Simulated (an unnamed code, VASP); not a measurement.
Ni: VASP beside the unnamed code

```
Ni
1.0
     0.00000    1.71044    1.71044
     1.71044    0.00000    1.71044
     1.71044    1.71044    0.00000
Ni
1
Direct
  0.00000 0.00000 0.00000
```

Alike in both runs: task single point; functional LDA; k mesh 4 × 4 × 4; occupations fermi-dirac, width 0.1 eV; no spin polarisation.

```csv
,VASP,unnamed code
version,VASP 6.6.1,unnamed code
potentials or method,"VASP PAW LDA potentials, release 64 (Ni), cutoff 600 eV","plane waves (420 eV) with PAW, scalar-relativistic"
valence electrons in the cell,10,18
```

The unnamed code gave:

| Quantity | Value |
| --- | --- |
| pressure (GPa) | -2.9 |

**Question.** Estimate VASP's values.

**Answer.** Pressure (GPa): -2.7.

LDA's correlation is that of Perdew and Zunger in VASP and of Perdew and Wang (1992) in the unnamed code. VASP's potentials hold 10 valence electrons a cell and the unnamed code's 18, so a difference there can come from the potentials and not from the codes.

The k mesh is coarse, so the values compare programs but aren't converged.

Time and hardware:

- unnamed code: 0.32 s of wall time on 2 threads of an Arm Neoverse V1, started by `dft run input.yaml --threads 2 --pin off --max-ram 5120MiB --backend cpu --events-out ev --progress --plain --runs-dir out`.

Each time is that of a single run on a shared host, so it is rough. A time includes anything else that the run computed. The unnamed code was a development build.
